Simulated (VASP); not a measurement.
A run of VASP 6.6.1 is set up as follows.

POSCAR

```
BN
1.0
    2.5442563774      0.0000000000      0.0000000000
    0.0000000000      3.5981218750      0.0000000000
    0.0000000000      0.0000000000      2.5673008650
B N
2 2
Direct
    0.0000000000      0.0001015458      0.0000000000
    0.5000000000      0.5001015458      0.5000000000
    0.0000000000      0.2498984542      0.5000000000
    0.5000000000      0.7498984542      0.0000000000
```

File INCAR.step1:

```
SYSTEM = BN
  ALGO = Normal
  EDIFF = 1E-5
  ENCUT = 660
  GGA = PE
  GGA_COMPAT = .FALSE.
  ISMEAR = 0
  LASPH = .TRUE.
  LCHARG = .FALSE.
  LREAL = .FALSE.
  LWAVE = .TRUE.
  NBANDS = 16
  NELM = 120
  PREC = Accurate
  SIGMA = 0.02
```

The input INCAR.step2:

```
SYSTEM = BN
  ALGO = Normal
  EDIFF = 1E-6
  ENCUT = 660
  GGA_COMPAT = .FALSE.
  ISIF = 2
  ISMEAR = 0
  ISTART = 1
  LASPH = .TRUE.
  LCHARG = .TRUE.
  LELF = .TRUE.
  LMIXTAU = .TRUE.
  LREAL = .FALSE.
  LVHAR = .TRUE.
  LWAVE = .FALSE.
  METAGGA = R2SCAN
  NBANDS = 16
  NELM = 120
  PREC = Accurate
  SIGMA = 0.02
```

File KPOINTS:

```
k-points
0
G
  10 6 10
  0 0 0
```

Potentials or basis: VASP PAW PBE potentials, release 64 (B, N).

Command:

```bash
$ cat potpaw_PBE.64/B/POTCAR potpaw_PBE.64/N/POTCAR > POTCAR
$ cp INCAR.step1 INCAR
$ mpirun -np 1 vasp_std > vasp.out
$ cp INCAR.step2 INCAR
$ mpirun -np 1 vasp_std > vasp.out
```

**Question.** Predict the pressure.

**Answer.** 1.5 GPa.

**Question.** Estimate the band gap on the k mesh.

**Answer.** 4.89 eV.

**Question.** Predict the largest force.

**Answer.** 0.008 eV/Å.

Stress tensor (GPa, compression positive):
```
 4.71  0.00  0.00
 0.00  3.36  0.00
 0.00  0.00 -3.71
```

Caveat: the stress differs along the axes, from -4 to 5 GPa; the PAW data sets were made with another functional, which shifts forces and pressure a little. A k mesh can miss the band edges.

The r2SCAN single point behind this (4 atoms in its input) needed 3.2 min of wall time on one MPI rank of Intel Xeon (Emerald Rapids). The host was shared with other jobs.
